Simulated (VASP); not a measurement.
# VN2 (I4/mcm) in VASP: notebook

Runs on VN2. Level: PBEsol. Tasks: single point.

Everything below comes from runs of VASP 6.6.1. Logs are shortened: lines on timing, memory, paths and dates and some standing lists are left out, and cuts for length are marked.

## 1. The cell of the first run

The structure is tetragonal, space group I4/mcm (No. 140). Conventional cell: a = 4.301 Å, b = 4.301 Å, c = 4.983 Å, α = 90.00°, β = 90.00°, γ = 90.00°. V (site symmetry 422) has 8 N at 2.13 Å and 2 V at 2.49 Å within 2.8 Å. Within 1.9 Å of N (site symmetry m2m) lie 1 N at 1.40 Å.

## 2. Single point, PBEsol

Contents of INCAR:

```
PREC = Accurate
ENCUT = 520
EDIFF = 1E-7
ISMEAR = 0
SIGMA = 0.1
LREAL = F
LASPH = T
NELM = 80
ALGO = Normal
ISIF = 2
LWAVE = F
LCHARG = F
GGA = PS
NBANDS = 32
```

Contents of KPOINTS:

```
Automatic mesh
0
Gamma
  6 6 6
```

Contents of POSCAR:

```
VN2
1.0
   -2.1507500000      2.1507500000      2.4913500000
    2.1507500000     -2.1507500000      2.4913500000
    2.1507500000      2.1507500000     -2.4913500000
V N
2 4
Direct
    0.2500000000      0.2500000000      0.0000000000
    0.7500000000      0.7500000000      0.0000000000
    0.1151000000      0.6151000000      0.7302000000
    0.6151000000      0.8849000000      0.5000000000
    0.8849000000      0.3849000000      0.2698000000
    0.3849000000      0.1151000000      0.5000000000
```

Potentials or basis: VASP PAW PBE potentials, release 64 (V_sv, N).

On the command line:

```bash
cat potpaw_PBE.64/V_sv/POTCAR potpaw_PBE.64/N/POTCAR > POTCAR
mpirun -np 1 vasp_std > vasp.out
```

OUTCAR:

```text
PREC = Accurate
   ENCUT = 520
   EDIFF = 1E-7
   ISMEAR = 0
   LREAL = F
   LASPH = T
   NELM = 80
   ISIF = 2
   GGA = PS

 ion  position               nearest neighbor table
   1  0.250  0.250  0.000-   5 2.13   3 2.13   4 2.13   6 2.13   6 2.13   3 2.13   4 2.13   5 2.13
                             2 2.49   2 2.49
   2  0.750  0.750  0.000-   5 2.13   3 2.13   4 2.13   6 2.13   4 2.13   6 2.13   3 2.13   5 2.13
                             1 2.49   1 2.49
   3  0.115  0.615  0.730-   5 1.40   1 2.13   1 2.13   2 2.13   2 2.13
   4  0.615  0.885  0.500-   6 1.40   2 2.13   1 2.13   2 2.13   1 2.13
   5  0.885  0.385  0.270-   3 1.40   2 2.13   1 2.13   2 2.13   1 2.13
   6  0.385  0.115  0.500-   4 1.40   1 2.13   2 2.13   1 2.13   2 2.13

  LATTYP: Found a body centered tetragonal cell.
 ALAT       =     4.3015000000
 C/A-ratio  =     1.1583633616

  Lattice vectors:

 A1 = (  -2.1507500000,   2.1507500000,   2.4913500000)
 A2 = (   2.1507500000,  -2.1507500000,   2.4913500000)
 A3 = (   2.1507500000,   2.1507500000,  -2.4913500000)

Analysis of symmetry for initial positions (statically):
=====================================================================
 Subroutine PRICEL returns:
 Original cell was already a primitive cell.

 Routine SETGRP: Setting up the symmetry group for a
 body centered tetragonal supercell.

 Subroutine GETGRP returns: Found 16 space group operations
 (whereof  8 operations were pure point group operations)
 out of a pool of 16 trial point group operations.

The static configuration has the point symmetry C_4h.
 The point group associated with its full space group is D_4h.

Analysis of symmetry for dynamics (positions and initial velocities):
=====================================================================
 Subroutine PRICEL returns:
 Original cell was already a primitive cell.

 Routine SETGRP: Setting up the symmetry group for a
 body centered tetragonal supercell.

 Subroutine GETGRP returns: Found 16 space group operations
 (whereof  8 operations were pure point group operations)
 out of a pool of 16 trial point group operations.

The dynamic configuration has the point symmetry C_4h.
 The point group associated with its full space group is D_4h.

 Subroutine INISYM returns: Found 16 space group operations
 (whereof  8 operations are pure point group operations),
 and found     1 'primitive' translations

----------------------------------------------------------------------------------------

                                     Primitive cell

  volume of cell :      46.0972

  direct lattice vectors                    reciprocal lattice vectors
    -2.150750000  2.150750000  2.491350000     0.000000000  0.232477043  0.200694403
     2.150750000 -2.150750000  2.491350000     0.232477043  0.000000000  0.200694403
     2.150750000  2.150750000 -2.491350000     0.232477043  0.232477043  0.000000000

  length of vectors
     3.931701406  3.931701406  3.931701406     0.307121830  0.307121830  0.328772187

  position of ions in fractional coordinates (direct lattice)
     0.250000000  0.250000000  0.000000000
     0.750000000  0.750000000  0.000000000
     0.115100000  0.615100000  0.730200000
     0.615100000  0.884900000  0.500000000
     0.884900000  0.384900000  0.269800000
     0.384900000  0.115100000  0.500000000

  ion indices of the primitive-cell ions
   primitive index   ion index
                 1           1
                 2           2
                 3           3
                 4           4
                 5           5
                 6           6

----------------------------------------------------------------------------------------

 KPOINTS: Automatic mesh

Automatic generation of k-mesh.
 Grid dimensions read from file:
 generate k-points for:    6    6    6

 Generating k-lattice:

  Cartesian coordinates                     Fractional coordinates (reciprocal lattice)
     0.000000000  0.038746174  0.033449067     0.166666667  0.000000000  0.000000000
     0.038746174  0.000000000  0.033449067     0.000000000  0.166666667  0.000000000
     0.038746174  0.038746174  0.000000000     0.000000000  0.000000000  0.166666667

  Length of vectors
     0.051186972  0.051186972  0.054795364

  Shift w.r.t. Gamma in fractional coordinates (k-lattice)
     0.000000000  0.000000000  0.000000000

 Subroutine IBZKPT returns following result:
 ===========================================

 Found     30 irreducible k-points:

 Following reciprocal coordinates:
            Coordinates               Weight
  0.000000  0.000000  0.000000      1.000000
  0.166667 -0.000000  0.000000      8.000000
  0.333333 -0.000000  0.000000      8.000000
  0.500000  0.000000  0.000000      4.000000
  0.166667  0.166667  0.000000      8.000000
  0.333333  0.166667  0.000000     16.000000
[... 16 lines left out ...]
 -0.333333 -0.333333  0.166667      8.000000
 -0.166667 -0.333333  0.166667      8.000000
 [... further k-points ...]
   k-points           NKPTS =     30   k-points in BZ     NKDIM =     30   number of bands    NBANDS=     32
   number of dos      NEDOS =    301   number of ions     NIONS =      6
   total plane-waves  NPLWV =  27000
   dimension x,y,z NGX =    30 NGY =   30 NGZ =   30
   dimension x,y,z NGXF=    60 NGYF=   60 NGZF=   60
   ions per type =               2   4
   NGX,Y,Z   is equivalent  to a cutoff of  12.69, 12.69, 12.69 a.u.
   NGXF,Y,Z  is equivalent  to a cutoff of  25.37, 25.37, 25.37 a.u.
 SYSTEM =  unknown system
   PREC   = accura    normal or accurate (medium, high low for compatibility)
   ISTART =      0    job   : 0-new  1-cont  2-samecut
   ICHARG =      2    charge: 1-file 2-atom 10-const
   ISPIN  =      1    spin polarized calculation?
   LNONCOLLINEAR =      F non collinear calculations
   LSORBIT =      F    spin-orbit coupling
   LASPH  =      T    aspherical Exc in radial PAW
   ENCUT  =  520.0 eV  38.22 Ry    6.18 a.u.   7.31  7.31  7.31*2*pi/ulx,y,z
   NELM   =     80;   NELMIN=  2; NELMDL= -5     # of ELM steps
   EDIFF  = 0.1E-06   stopping-criterion for ELM
   LREAL  =      F    real-space projection
   EDIFFG = 0.1E-05   stopping-criterion for IOM
   NSW    =      0    number of steps for IOM
   IBRION =     -1    ionic relax: 0-MD 1-quasi-New 2-CG
   NFREE  =      0    steps in history (QN), initial steepest desc. (CG)
   ISIF   =      2    stress and relaxation
   ISYM   =      2    0-nonsym 1-usesym 2-fastsym
   POTIM  = 0.5000    time-step for ionic-motion
   TEBEG  =    0.0;   TEEND  =   0.0 temperature during run
   PSTRESS=    0.0 pullay stress
   NELECT =      46.0000    total number of electrons
   NUPDOWN=      -1.0000    fix difference up-down
   EMIN   =  10.00;   EMAX   =-10.00  energy-range for DOS
   EFERMI =   0.00;   METHOD = LEGACY
   ISMEAR =     0;   SIGMA  =   0.10  broadening in eV -4-tet -1-fermi 0-gaus
   EFERMI_NEDOS =   21; number of points for ismear=-14 and -15
   IALGO  =     38    algorithm
   IMIX   =      4    mixing-type and parameters
     AMIX     =   0.40;   BMIX     =  1.00
     AMIX_MAG =   1.60;   BMIX_MAG =  1.00
  volume/ion in A,a.u.               =       7.68        51.85
  Fermi-wavevector in a.u.,A,eV,Ry     =   1.635947  3.091492 36.413581  2.676323
  Thomas-Fermi vector in A             =   2.727335
   LORBIT       =      0    0 simple, 1 ext, 2 COOP (PROOUT), +10 PAW based schemes
   GGA     = PS    functional components
   LHFCALC =     F    Hartree Fock is set to
   AEXX    =    0.0000 exact exchange contribution
   IVDW    =     0    specifies the selected vdW correction
   LEPSILON=     F    determine dielectric tensor
   LRPA    =     F    only Hartree local field effects (RPA)
 non-spin polarized calculation
 Gauss-broadening in eV      SIGMA  =   0.10
  energy-cutoff  :      520.00
  volume of cell :       46.10
 maximum number of plane-waves:      1268
 NGX is ok and might be reduce to    30
   NGX = 15   NGY = 15   NGZ = 15

 number of electron      46.0000009 magnetization

 Free energy of the ion-electron system (eV)
  ---------------------------------------------------
  ext. energy  EPLUGINS =         0.00000000
  ---------------------------------------------------
  free energy    TOTEN  =       -56.93824512 eV

  energy without entropy =      -56.92552100  energy(sigma->0) =      -56.93188306

 E-fermi :  11.3394     XC(G=0): -13.8848

 val. band max:       11.3284611310   @ k =  -0.1667   0.5000   0.1667
 cond. band min:      11.3523668679   @ k =   0.5000   0.5000   0.0000
 fundamental gap:      0.0239057369
 Fermi energy:        11.3394201056

 k-point     1 :       0.0000    0.0000    0.0000
  band No.  band energies     occupation
      1     -54.0100      2.00000
      2     -53.8448      2.00000
      3     -28.2195      2.00000
      4     -27.9731      2.00000
      5     -27.9731      2.00000
      6     -27.9625      2.00000
[... 24 lines left out ...]
     31      13.6210      0.00000
     32      15.8287      0.00000

 k-point     2 :       0.1667   -0.0000    0.0000
  band No.  band energies     occupation
      1     -53.9988      2.00000
      2     -53.8558      2.00000
      3     -28.1663      2.00000
      4     -27.9756      2.00000
      5     -27.9745      2.00000
      6     -27.9675      2.00000
[... 24 lines left out ...]
     31      13.9993      0.00000
     32      15.4092      0.00000

 k-point     3 :       0.3333   -0.0000    0.0000
  band No.  band energies     occupation
      1     -53.9683      2.00000
      2     -53.8857      2.00000
      3     -28.0196      2.00000
      4     -27.9787      2.00000
      5     -27.9779      2.00000
      6     -27.9767      2.00000
[... 24 lines left out ...]
     31      14.2884      0.00000
     32      14.5718      0.00000

 k-point     4 :       0.5000    0.0000    0.0000
  band No.  band energies     occupation
      1     -53.9269      2.00000
      2     -53.9269      2.00000
      3     -27.9839      2.00000
      4     -27.9839      2.00000
      5     -27.9762      2.00000
      6     -27.9762      2.00000
[... 24 lines left out ...]
     31      14.5228      0.00000
     32      14.5228      0.00000

 k-point     5 :       0.1667    0.1667    0.0000
  band No.  band energies     occupation
      1     -53.9720      2.00000
      2     -53.8823      2.00000
      3     -28.0174      2.00000
      4     -28.0103      2.00000
      5     -27.9798      2.00000
      6     -27.9721      2.00000
[... 584 lines left out ...]
     31      14.4875      0.00000
     32      15.4623      0.00000

 k-point    22 :      -0.1667    0.5000    0.1667
  band No.  band energies     occupation
      1     -53.9535      2.00000
      2     -53.8995      2.00000
      3     -28.0543      2.00000
      4     -28.0527      2.00000
      5     -28.0471      2.00000
      6     -27.9112      2.00000
[... 24 lines left out ...]
     31      14.2656      0.00000
     32      15.1560      0.00000

 k-point    23 :      -0.3333   -0.3333    0.1667
  band No.  band energies     occupation
      1     -53.9498      2.00000
      2     -53.9030      2.00000
      3     -28.0943      2.00000
      4     -28.0599      2.00000
      5     -28.0441      2.00000
      6     -27.9140      2.00000
[... 24 lines left out ...]
     31      14.3563      0.00000
     32      15.1596      0.00000

 k-point    24 :      -0.1667   -0.3333    0.1667
  band No.  band energies     occupation
      1     -53.9393      2.00000
      2     -53.9145      2.00000
      3     -28.0409      2.00000
      4     -28.0391      2.00000
      5     -27.9154      2.00000
      6     -27.9130      2.00000
[... 24 lines left out ...]
     31      14.4850      0.00000
     32      14.9471      0.00000

 [... further k-points ...]

------------------------ aborting loop because EDIFF is reached ----------------------------------------

  FORCE on cell =-STRESS in cart. coord.  units (eV):
  Direction    XX          YY          ZZ          XY          YZ          ZX
  --------------------------------------------------------------------------------------
  -------------------------------------------------------------------------------------
  Total       -3.2677763     -3.2677763     -2.8507455      0.0000000     -0.0000000      0.0000000
  in kB     -113.5764516   -113.5764516    -99.0819250      0.0000000     -0.0000000      0.0000000
  external PRESSURE =    -108.7449427 kB  Pullay stress =       0.0000000 kB

 VOLUME and BASIS-vectors are now :
 -----------------------------------------------------------------------------
  energy-cutoff  :      520.00
  volume of cell :       46.10
      direct lattice vectors                 reciprocal lattice vectors
    -2.150750000  2.150750000  2.491350000     0.000000000  0.232477043  0.200694403
     2.150750000 -2.150750000  2.491350000     0.232477043  0.000000000  0.200694403
     2.150750000  2.150750000 -2.491350000     0.232477043  0.232477043  0.000000000

 POSITION                                       TOTAL-FORCE (eV/Angst)
 -----------------------------------------------------------------------------------
      0.00000      0.00000      1.24568         0.000000     -0.000000      0.000000
      0.00000      0.00000      3.73703         0.000000     -0.000000      0.000000
      2.64585      0.49510      0.00000        -0.291241     -0.291241      0.000000
      1.65565      0.49510      2.49135         0.291241     -0.291241      0.000000
     -0.49510      1.65565      2.49135         0.291241      0.291241     -0.000000
      0.49510      1.65565      0.00000        -0.291241      0.291241      0.000000
 -----------------------------------------------------------------------------------
    total drift:                                0.000000      0.000000     -0.000000

  FREE ENERGIE OF THE ION-ELECTRON SYSTEM (eV)
  ---------------------------------------------------
  free  energy   TOTEN  =       -56.9382451166 eV

  energy  without entropy=      -56.9255210024  energy(sigma->0) =      -56.93188306
```

It took 31 s on 1 thread of AMD EPYC 9R45 (Zen 5), shared host; peak memory 0.15 GiB.

Results:

```yaml
Free_energy: -56.9382 eV
Pressure: -10.9 GPa
Largest_force: 0.412 eV/Å
Band_gap_on_the_k_mesh: zero (band 23 reaches 11.52 eV, above the bottom of band 24 at 11.24 eV)
```

Forces in eV/Å, atoms in the order of the input:
```
V    0.000  0.000  0.000
V    0.000  0.000  0.000
N   -0.291 -0.291  0.000
N    0.291 -0.291  0.000
N    0.291  0.291  0.000
N   -0.291  0.291  0.000
```

Stress tensor (GPa, compression positive):
```
-11.36   0.00   0.00
  0.00 -11.36   0.00
  0.00   0.00  -9.91
```

Levels at points of the mesh, in eV from the Fermi level:
| k point | band 21 | band 22 | band 23 | band 24 | band 25 | band 26 |
| --- | --- | --- | --- | --- | --- | --- |
| (0.00, 0.00, 0.00) | -2.64 | -2.64 | -2.64 | 0.77 | 0.91 | 0.91 |
| (0.50, 0.00, 0.00) | -3.19 | -3.19 | 0.18 | 0.18 | 0.75 | 0.75 |
| (0.50, 0.50, 0.00) | -2.78 | -2.58 | -1.38 | 0.01 | 0.79 | 1.12 |
| (0.50, 0.50, 0.50) | -2.14 | -0.26 | -0.14 | -0.10 | -0.07 | 0.04 |

Caveat: the PAW data sets were made with another functional, which shifts forces and pressure a little; the run has no spin polarisation. With open d or f shells a metallic result of PBEsol can be an artefact of self-interaction; +U or a hybrid may open a gap.

## 3. Single point, PBEsol

Contents of INCAR:

```
ALGO = Normal
EDIFF = 1E-6
ENCUT = 520
GGA = PS
ISIF = 2
ISMEAR = 0
LASPH = True
LCHARG = False
LREAL = False
LWAVE = False
NBANDS = 32
NELM = 100
PREC = Accurate
SIGMA = 0.1
```

Contents of KPOINTS:

```
Automatic mesh
0
Gamma
  6 6 6
  0.5 0.5 0.5
```

POSCAR is that of step 2.

Potentials or basis: VASP PAW PBE potentials, release 64 (V_sv, N).

On the command line:

```bash
cat potpaw_PBE.64/V_sv/POTCAR potpaw_PBE.64/N/POTCAR > POTCAR
mpirun -np 1 vasp_std > vasp.out
```

OUTCAR:

```text
EDIFF = 1E-6
   ENCUT = 520
   GGA = PS
   ISIF = 2
   ISMEAR = 0
   LASPH = True
   LREAL = False
   NELM = 100
   PREC = Accurate

 ion  position               nearest neighbor table
   1  0.250  0.250  0.000-   5 2.13   3 2.13   4 2.13   6 2.13   6 2.13   3 2.13   4 2.13   5 2.13
                             2 2.49   2 2.49
   2  0.750  0.750  0.000-   5 2.13   3 2.13   4 2.13   6 2.13   4 2.13   6 2.13   3 2.13   5 2.13
                             1 2.49   1 2.49
[... 1054 lines left out ...]
  -------------------------------------------------------------------------------------
  Total       -2.9407970     -2.9407970     -3.4940958      0.0000000     -0.0000000      0.0000000
  in kB     -102.2117989   -102.2117989   -121.4425268      0.0000000     -0.0000000      0.0000000
  external PRESSURE =    -108.6220415 kB  Pullay stress =       0.0000000 kB

 VOLUME and BASIS-vectors are now :
 -----------------------------------------------------------------------------
  energy-cutoff  :      520.00
  volume of cell :       46.10
      direct lattice vectors                 reciprocal lattice vectors
    -2.150750000  2.150750000  2.491350000     0.000000000  0.232477043  0.200694403
     2.150750000 -2.150750000  2.491350000     0.232477043  0.000000000  0.200694403
     2.150750000  2.150750000 -2.491350000     0.232477043  0.232477043  0.000000000

 POSITION                                       TOTAL-FORCE (eV/Angst)
 -----------------------------------------------------------------------------------
      0.00000      0.00000      1.24568         0.000000     -0.000000      0.000000
      0.00000      0.00000      3.73703         0.000000     -0.000000      0.000000
      2.64585      0.49510      0.00000        -0.264066     -0.264066      0.000000
      1.65565      0.49510      2.49135         0.264066     -0.264066      0.000000
     -0.49510      1.65565      2.49135         0.264066      0.264066     -0.000000
      0.49510      1.65565      0.00000        -0.264066      0.264066      0.000000
 -----------------------------------------------------------------------------------
    total drift:                                0.000000      0.000000     -0.000000

  FREE ENERGIE OF THE ION-ELECTRON SYSTEM (eV)
  ---------------------------------------------------
  free  energy   TOTEN  =       -56.9277056876 eV

  energy  without entropy=      -56.9121405075  energy(sigma->0) =      -56.91992310
```

OSZICAR:

```text
N       E                     dE             d eps       ncg     rms          rms(c)
DAV:   1     0.568922215897E+03    0.56892E+03   -0.26364E+04  1800   0.164E+03
DAV:   2    -0.273915377285E+02   -0.59631E+03   -0.55353E+03  2008   0.511E+02
DAV:   3    -0.680375866690E+02   -0.40646E+02   -0.39720E+02  2024   0.141E+02
DAV:   4    -0.688801855329E+02   -0.84260E+00   -0.83631E+00  2272   0.192E+01
DAV:   5    -0.688955246397E+02   -0.15339E-01   -0.15334E-01  2064   0.236E+00    0.427E+01
DAV:   6    -0.639020822279E+02    0.49934E+01   -0.80271E+01  2192   0.761E+01    0.261E+01
DAV:   7    -0.580150716778E+02    0.58870E+01   -0.36050E+01  2048   0.635E+01    0.177E+01
DAV:   8    -0.569263588482E+02    0.10887E+01   -0.37421E+00  1880   0.182E+01    0.297E+00
DAV:   9    -0.569343987976E+02   -0.80399E-02   -0.22423E-01  2248   0.326E+00    0.100E+00
DAV:  10    -0.569282600278E+02    0.61388E-02   -0.18454E-02  1824   0.135E+00    0.384E-01
DAV:  11    -0.569279209430E+02    0.33908E-03   -0.16175E-03  2280   0.297E-01    0.217E-01
DAV:  12    -0.569277860528E+02    0.13489E-03   -0.99199E-04  2008   0.335E-01    0.941E-02
DAV:  13    -0.569277136489E+02    0.72404E-04   -0.10160E-04  1840   0.114E-01    0.270E-02
DAV:  14    -0.569277060850E+02    0.75639E-05   -0.27213E-05  1992   0.487E-02    0.888E-03
DAV:  15    -0.569277056876E+02    0.39744E-06   -0.39971E-06  1592   0.122E-02
   1 F= -.56927706E+02 E0= -.56919923E+02  d E =-.155652E-01
```

Run time: 28 s. Hardware: 1 thread of AMD EPYC 9R45 (Zen 5), shared host; peak memory 0.15 GiB.

What came out:

```yaml
Free_energy: -56.9277 eV
Pressure: -10.9 GPa
Largest_force: 0.373 eV/Å
Band_gap_on_the_k_mesh: zero (band 23 reaches 11.45 eV, above the bottom of band 24 at 11.31 eV)
```

Forces in eV/Å, atoms in the order of the input:
```
V    0.000  0.000  0.000
V    0.000  0.000  0.000
N   -0.264 -0.264  0.000
N    0.264 -0.264  0.000
N    0.264  0.264  0.000
N   -0.264  0.264  0.000
```

Caveat: the PAW data sets were made with another functional, which shifts forces and pressure a little; the run has no spin polarisation.
